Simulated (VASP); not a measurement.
Crystal: MgZn2TeS2.

```
CELL_PARAMETERS angstrom
4.35671 0.00000 0.00000
0.00000 4.35671 0.00000
0.00000 0.00000 7.27126
ATOMIC_POSITIONS crystal
Mg 0.00000 0.00000 0.00000
Zn 0.50000 0.00000 0.82913
Zn 0.00000 0.50000 0.17087
Te 0.50000 0.50000 0.00000
S 0.50000 0.00000 0.31821
S 0.00000 0.50000 0.68179
```

The cell was generated, and may not be a known phase.

| Quantity | Value |
| --- | --- |
| Program | VASP 6.6.1 |
| Task | relaxation of cell and atoms |
| Functional | PBE |
| Potentials or basis | VASP PAW PBE potentials, release 64 (Mg, Zn, Te, S) |
| Cutoff | 600 eV |
| k mesh | 4 × 4 × 4 |
| Occupations | gaussian, width 0.1 eV |
| Spin | no spin polarisation |

At the start: pressure 5.8 GPa; volume 23.00 Å³/atom.

Q: How do energy, volume and symmetry change on relaxing?

A: Over 62 steps the energy falls by 950.2 meV/atom and the volume is 25.31 Å³/atom (+10.0 %); space group P-4m2 (No. 115, to 0.1 Å) before and after.

The path:
```csv
step,energy change (eV),largest force (eV/Å),pressure (GPa),volume (Å³)
1,0.0000,3.2569,5.79,138.02
3,-1.1482,1.1252,-4.18,163.01
5,-2.9747,1.5692,3.81,124.44
7,-3.4529,0.5599,5.54,122.40
9,-3.5105,1.0190,4.46,122.88
11,-3.7205,0.7366,-1.35,136.00
13,-3.7711,0.5607,-0.81,134.56
15,-3.8391,0.5409,-0.12,133.08
17,-3.9672,1.0152,1.07,127.67
19,-4.0575,0.4769,-0.42,127.37
21,-4.0705,0.3784,-0.47,126.94
23,-4.1292,0.3723,0.52,123.46
25,-4.1906,0.1531,-0.50,125.65
27,-4.2412,0.1715,-1.57,128.63
29,-4.3914,0.2651,-1.07,126.84
31,-4.8070,0.8679,8.59,115.73
33,-4.8832,0.7621,6.59,117.48
35,-4.9080,0.7306,7.09,117.59
37,-4.9278,0.6985,6.99,118.00
39,-5.0795,0.7707,4.76,121.58
41,-5.2578,1.3559,-1.62,136.50
43,-5.3037,1.2199,-0.67,134.00
45,-5.5475,0.5833,-0.30,137.98
47,-5.6280,0.4365,0.54,141.65
49,-5.6899,0.1831,-0.28,147.60
51,-5.6935,0.0917,0.14,146.76
53,-5.6956,0.0556,0.16,147.55
55,-5.6958,0.1192,-0.02,149.62
57,-5.6982,0.0478,-0.10,149.80
59,-5.6998,0.0629,-0.23,151.23
61,-5.7011,0.0464,-0.05,151.94
62,-5.7014,0.0180,0.04,151.87
```

Final structure:
```yaml
crystal:
  lattice:
    - [3.78684, 0.00000, 0.00000]
    - [0.00000, 3.78684, 0.00000]
    - [0.00000, 0.00000, 10.59026]
  atoms:
    - { symbol: Mg, position: [0.00000, 0.00000, 0.00000] }
    - { symbol: Zn, position: [0.50000, 0.00000, 0.59317] }
    - { symbol: Zn, position: [0.00000, 0.50000, 0.40683] }
    - { symbol: Te, position: [0.50000, 0.50000, 0.00000] }
    - { symbol: S, position: [0.50000, 0.00000, 0.37177] }
    - { symbol: S, position: [0.00000, 0.50000, 0.62823] }
```

Caveat: a cell axis changed by over 15 % at a fixed basis, so the end point is rough.

Cost: the PBE cell relaxation behind this (6 atoms in its input) needed 24 min (wall time) on one MPI rank of Intel Xeon 6975P-C (Granite Rapids). Command: `mpirun -np 1 vasp_std > vasp.out`. The host was shared, so the time is rough.
